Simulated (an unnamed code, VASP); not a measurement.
Two plane-wave programs on Al2Cu

File INCAR:

```
SYSTEM = Al2Cu
PREC = Accurate
ENCUT = 520
EDIFF = 1E-6
ISMEAR = 0
SIGMA = 0.15
LREAL = .False.
LASPH = .True.
NELM = 60
ALGO = Normal
ISIF = 2
LWAVE = .False.
LCHARG = .False.
NBANDS = 16
```

The input KPOINTS:

```
Automatic mesh
0
Gamma
  10 10 14
  0 0 0
```

POSCAR

```
Al2Cu
1.0
    3.9479000000      0.0000000000      0.0000000000
    0.0000000000      3.9479000000      0.0000000000
    0.0000000000      0.0000000000      3.0471000000
Al Cu
2 1
Direct
    0.5000000000      0.0000000000      0.5000000000
    0.0000000000      0.5000000000      0.5000000000
    0.0000000000      0.0000000000      0.0000000000
```

Input for the unnamed code:

```yaml
crystal:
  lattice:
    - [3.9479, 0.0, 0.0]
    - [0.0, 3.9479, 0.0]
    - [0.0, 0.0, 3.0471]
  atoms:
    - { symbol: Al, position: [0.5, 0.0, 0.5] }
    - { symbol: Al, position: [0.0, 0.5, 0.5] }
    - { symbol: Cu, position: [0.0, 0.0, 0.0] }
basis:
  ecutwfc: 520.0
kpoints:
  mp_grid: { grid: [10, 10, 14] }
hamiltonian:
  xc: lda
  pseudopotentials: { kind: paw, paw: { folder: soft_1 } }
scf:
  occupations: { method: gaussian, width: 0.15 }
output:
  forces: true
  stress: true
  eigenvalues: true
```

Alike in both runs: task single point; functional LDA; k mesh 10 × 10 × 14; occupations gaussian, width 0.15 eV; no spin polarisation.

|  | VASP | unnamed code |
| --- | --- | --- |
| version | VASP 6.6.1 | unnamed code |
| potentials or method | VASP PAW LDA potentials, release 64 (Al, Cu), cutoff 520 eV | scalar-relativistic, plane waves, PAW |
| valence electrons in the cell | 17 | 25 |

The unnamed code gave:

- gap on the k mesh at the Fermi level (eV): none
- pressure (GPa): -2.1
- traceless stress, the component that is largest in VASP (GPa): -5.58

Problem. Estimate VASP's values.

Solution. gap on the k mesh at the Fermi level (eV): none; pressure (GPa): -2.0; traceless stress, the component that is largest in VASP (GPa): -5.58.

LDA's correlation is that of Perdew and Zunger in VASP and of Perdew and Wang (1992) in the unnamed code. A gap of «none» marks a metal or a gap that the smearing closes. VASP's potentials hold 17 valence electrons a cell and the unnamed code's 25, so a difference there can come from the potentials and not from the codes.

Cost of the runs:

- unnamed code: 10 s of wall time on 2 threads of an Arm Neoverse N1, started by `dft run input.yaml --threads 2 --pin off --max-ram 4096MiB --backend cpu --events-out ev --progress --plain --runs-dir out`.

Each time is that of a single run on a shared host, so it is rough. A run may also have computed things that aren't shown. The unnamed code was a development build.
